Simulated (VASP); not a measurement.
Wanted: the native input for a VASP 6.6.1 run.

* Task: single point
* Functional: PBE
* Dispersion: D3(BJ)
* Potentials or basis: VASP PAW PBE potentials, release 64 (Sc_sv, C, H)
* Cutoff: 520 eV
* k mesh: 4 × 4 × 1
* Occupations: gaussian, width 0.1 eV
* Spin: no spin polarisation
* Dipole correction: no
* Further INCAR settings: ALGO = Normal; EDIFF = 1e-06; NBANDS = 84; NELMDL = -8

The structure of Sc12H4C lies in POSCAR:

```
Sc12H4C
1.0
    6.6200000000      0.0000000000      0.0000000000
    3.3100000000      5.7330880000      0.0000000000
    0.0000000000      0.0000000000     17.2761400000
Sc C H
12 1 4
Direct
    0.0000000000      0.0000000000      0.0578833003
    0.5000000000      0.0000000000      0.0578833003
    0.0000000000      0.5000000000      0.0578833003
    0.5000000000      0.5000000000      0.0578833003
   -0.1664956117      0.3347625224      0.2004763796
    0.3312688879      0.3342495353      0.2013644252
   -0.1664965429      0.8316577384      0.2000443965
    0.3339883059      0.8327227840      0.2001715082
    0.0048902792     -0.0027458152      0.3413432051
    0.4978070240     -0.0042394256      0.3428438297
   -0.0026904719      0.5016178018      0.3422452585
    0.4970789725      0.5061284599      0.3436863790
    0.5996472073      0.2184466731      0.5382397920
    0.7144624475      0.0363149842      0.5209245815
    0.6744550320      0.3246684858      0.5183323937
    0.4259709264      0.2841104131      0.5126333197
    0.5837067842      0.2287737429      0.6014767188
```

One way to write it, as run:

INCAR

```
SYSTEM = Sc12H4C
PREC = Accurate ; ENCUT = 520
EDIFF = 1E-6 ; ISMEAR = 0
SIGMA = 0.1 ; LREAL = .FALSE.
LASPH = .TRUE. ; NELM = 120
ALGO = Normal ; ISIF = 2
LWAVE = .FALSE. ; LCHARG = .FALSE.
GGA = PE ; IVDW = 12
NBANDS = 84 ; GGA_COMPAT = .FALSE.
NELMDL = -8
```

KPOINTS

```
regular mesh
0
G
  4 4 1
  0 0 0
```

Potentials or basis: VASP PAW PBE potentials, release 64 (Sc_sv, C, H).

Launch:

```console
$ cat potpaw_PBE.64/Sc_sv/POTCAR potpaw_PBE.64/C/POTCAR potpaw_PBE.64/H/POTCAR > POTCAR
$ mpirun -np 1 vasp_std > vasp.out
```

It gave:

```
Largest force              : 0.037 eV/Å
Band gap on the k mesh     : zero (bands 70 and 71 overlap by 0.03 eV)
Dispersion energy per atom : -0.207 eV
```

Caveat: there is no dipole correction, which matters where the two faces differ.

It took 26 min on 1 thread of AMD EPYC 9755 128-Core Processor, on a shared host, peak memory 0.83 GiB.
